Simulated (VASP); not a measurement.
Input of a VASP 6.6.1 run:

Contents of INCAR:

```
PREC     = Accurate       # precision mode
ENCUT    = 520            # plane-wave cutoff, eV
EDIFF    = 1E-7           # SCF threshold, eV
ISMEAR   = 0              # smearing method
SIGMA    = 0.1            # smearing width, eV
LREAL    = F              # projectors in reciprocal space
LASPH    = T              # aspherical terms in the spheres
NELM     = 100            # most SCF steps
ALGO     = Normal         # electronic algorithm
ISIF     = 2              # what is computed and relaxed
LWAVE    = F              # write WAVECAR
LCHARG   = F              # write CHGCAR
GGA      = PS             # functional
IBRION   = 2              # ionic algorithm
NSW      = 60             # ionic steps
EDIFFG   = -0.002         # ionic threshold
```

Contents of KPOINTS:

```
regular mesh
0
Gamma
  10 10 10
```

POSCAR

```
GaSb
1.0
    0.0160533188      3.0701738185      3.0432054747
    3.0701738185      0.0160533188      3.0432054747
    3.0862271372      3.0862271372      0.0000000000
Ga Sb
1 1
Direct
    0.0008514874      0.0008514874     -0.0008514874
    0.2491485126      0.2491485126      0.2508514874
```

Potentials or basis: VASP PAW PBE potentials, release 64 (Ga_d, Sb).

Command:

```console
$ cat potpaw_PBE.64/Ga_d/POTCAR potpaw_PBE.64/Sb/POTCAR > POTCAR
$ mpirun -np 1 vasp_std > vasp.out
```

Predict the energy gained by relaxing.

0.0 meV/atom.

Final structure:
```
Ga Sb
1.0
     0.01605    3.07017    3.04321
     3.07017    0.01605    3.04321
     3.08623    3.08623    0.00000
Ga Sb
1 1
Direct
  0.00080 0.00080 0.99920
  0.24920 0.24920 0.25080
```

Caveat: the cell differs from its parent crystal (strained cell).

The PBEsol relaxation behind this (2 atoms in its input) took 43 s (wall time) on one MPI rank of Intel Xeon 6975P-C (Granite Rapids). The host was shared, so the time is rough.
